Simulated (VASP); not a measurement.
CoO:

```
Co O
1.0
     2.65146    0.00000    0.00000
     0.00000    2.65146    0.00000
     0.00000    0.00000    2.65146
Co O
1 1
Direct
  0.00000 0.00000 0.00000
  0.50000 0.50000 0.50000
```

```yaml
Program: VASP 6.6.1
Task: relaxation of cell and atoms
Functional: r2SCAN
Potentials_or_basis: VASP PAW PBE potentials, release 64 (Co, O)
Cutoff: 660 eV
k_mesh: 7 × 7 × 7
Occupations: fermi-dirac, width 0.0175 eV
Spin: no spin polarisation
```

At the start: pressure -27.4 GPa; volume 9.32 Å³/atom.

Question: How do energy, volume and symmetry change on relaxing?

Answer: Over 3 steps the energy falls by 121.3 meV/atom and the volume is 8.09 Å³/atom (-13.2 %); space group Pm-3m (No. 221, to 0.1 Å) before and after.

The path:
```
step  energy change (eV)  largest force (eV/Å)  pressure (GPa)  volume (Å³)
   1              0.0000                0.0000          -27.36        18.64
   2             -0.1052                0.0000           32.40        14.67
   3             -0.2426                0.0000           -0.42        16.18
```

Final structure:
```
Co O
1.0
     2.52948    0.00000    0.00000
     0.00000    2.52948    0.00000
     0.00000    0.00000    2.52948
Co O
1 1
Direct
  0.00000 0.00000 0.00000
  0.50000 0.50000 0.50000
```

Caveat: the PAW data sets were made with another functional, which shifts forces and pressure a little; an odd number of electrons without spin polarisation forces a metal; a magnetic or distorted state may lie lower; the run has no spin polarisation.

The r2SCAN cell relaxation behind this (2 atoms in its input) took 1.9 min on one MPI rank of Intel Xeon 8481C. The command was `mpirun -np 1 vasp_std > vasp.out`. The host was shared with other jobs.
